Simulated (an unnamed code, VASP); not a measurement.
## One calculation of Mo3N2, two programs

```
Mo N
1.0
     4.03311    0.00000    0.00000
     0.00000    4.03311    0.00000
     0.00000    0.00000    4.03311
Mo N
3 2
Direct
  0.50000 0.00000 0.00000
  0.00000 0.50000 0.00000
  0.00000 0.00000 0.50000
  0.50000 0.50000 0.50000
  0.00000 0.00000 0.00000
```

Change from the starting cell: species swapped into the Tl2F3 type (Pm-3m, No. 221).

Alike in both runs: functional PBE; k mesh 4 × 4 × 4; occupations gaussian, width 0.1 eV; collinear spin.

The unnamed code relaxed the structure, and its values are those at the end. VASP's run is a single point on that final structure, the one shown.

|  | VASP | unnamed code |
| --- | --- | --- |
| version | VASP 6.6.1 | unnamed code |
| potentials or method | VASP PAW PBE potentials, release 64 (Mo_sv, N) | scalar-relativistic, plane waves, PAW |
| plane-wave cutoff (eV) | 520 | 420 |
| valence electrons in the cell | 52 | 52 |

VASP gave:

```
gap on the k mesh at the Fermi level (eV) : none
pressure (GPa)                            : 0.1
net moment per atom (μB)                  : 0.00
```

Task: What did the unnamed code give for the same quantities?

Result: gap on the k mesh at the Fermi level (eV): none; pressure (GPa): -0.3; net moment per atom (μB): 0.00.

A gap of «none» marks a metal or a gap that the smearing closes. With one functional, cell and mesh, what is left measures potentials, basis and numerics. The unnamed code's warnings: seeded moment not kept.

The k mesh is coarse, so the values compare programs but aren't converged.

Cost of the runs:

- unnamed code: 19 s of wall time on 1 thread of an Arm Neoverse V2, started by `dft run input.yaml --threads 1 --pin off --max-ram 2560MiB --backend cpu --events-out ev --progress --plain --runs-dir out`.

Each run was timed once on a host shared with other jobs, which can slow it. The unnamed code's time covers its whole relaxation, of 5 steps. The unnamed code was a development build. These times show the scale of the cost.
